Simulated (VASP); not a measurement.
The system is MgO.

```
CELL_PARAMETERS angstrom
0.00000 2.15504 2.15504
2.15504 0.00000 2.15504
2.15504 2.15504 0.00000
ATOMIC_POSITIONS crystal
Mg 0.00000 0.00000 0.00000
O 0.50000 0.50000 0.50000
```

- Program: VASP 6.6.1
- Task: relaxation of cell and atoms
- Functional: PBE
- Potentials or basis: VASP PAW PBE potentials, release 64 (Mg, O)
- Cutoff: 600 eV
- k mesh: 7 × 7 × 7
- Occupations: fermi-dirac, width 0.1 eV
- Spin: no spin polarisation

At the start: pressure -6.4 GPa; volume 10.01 Å³/atom.

Task: Where does the relaxation end?

Result: Over 3 steps the energy falls by 9.4 meV/atom and the volume is 9.56 Å³/atom (-4.5 %); space group Fm-3m (No. 225, to 0.1 Å) before and after.

The path:
| step | energy change (eV) | largest force (eV/Å) | pressure (GPa) | volume (Å³) |
| --- | --- | --- | --- | --- |
| 1 | 0.0000 | 0.0000 | -6.37 | 20.02 |
| 2 | -0.0174 | 0.0000 | 1.87 | 18.89 |
| 3 | -0.0187 | 0.0000 | 0.01 | 19.11 |

Final structure:
```
Mg O
1.0
     0.00000    2.12207    2.12207
     2.12207    0.00000    2.12207
     2.12207    2.12207    0.00000
Mg O
1 1
Direct
  0.00000 0.00000 0.00000
  0.50000 0.50000 0.50000
```

Time and hardware: the PBE cell relaxation behind this (2 atoms in its input) took 10 s on one MPI rank of Intel Xeon (Emerald Rapids). Command: `mpirun -np 1 vasp_std > vasp.out`. The host was shared with other jobs.
